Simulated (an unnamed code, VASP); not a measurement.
One calculation of MgCd3Te4, two programs

```
Mg Cd Te
1.0
     4.66957    0.00000    0.00000
     0.00000    4.66957    0.00000
     0.00000    0.00000   13.13422
Mg Cd Te
1 3 4
Direct
  0.00000 0.00000 0.50000
  0.00000 0.00000 0.00000
  0.50000 0.50000 0.25249
  0.50000 0.50000 0.74752
  0.50000 0.00000 0.37928
  0.00000 0.50000 0.62072
  0.50000 0.00000 0.87378
  0.00000 0.50000 0.12622
```

Alike in both runs: task single point; functional r2SCAN; k mesh 6 × 6 × 2; occupations gaussian, width 0.02 eV; no spin polarisation.

```csv
,VASP,unnamed code
version,VASP 6.6.1,unnamed code
potentials or method,"VASP PAW PBE potentials, release 64 (Mg, Cd, Te)","scalar-relativistic, plane waves, PAW"
plane-wave cutoff (eV),660,500
valence electrons in the cell,62,134
```

The unnamed code gave:

- gap on the k mesh at the Fermi level (eV): 1.47
- least direct gap on the mesh (eV): 1.47

**Question.** Which values does VASP return?

**Answer.** gap on the k mesh at the Fermi level (eV): 1.46; least direct gap on the mesh (eV): 1.46.

VASP's potentials were made for PBE, not for r2SCAN. VASP's potentials hold 62 valence electrons a cell and the unnamed code's 134, so a difference there can come from the potentials and not from the codes.

Neither program's run includes spin-orbit coupling.

Run times:

- unnamed code: 84 s of wall time on 4 threads of an Intel Xeon Platinum 8259CL (Skylake/Cascade Lake), started by `dft run input.yaml --threads 4 --pin off --max-ram 8192MiB --backend cpu --events-out ev --progress --plain --runs-dir out`.

Each time is that of a single run on a shared host, so it is rough. A run may also have computed things that aren't shown. The unnamed code was a development build. These times show the scale of the cost.
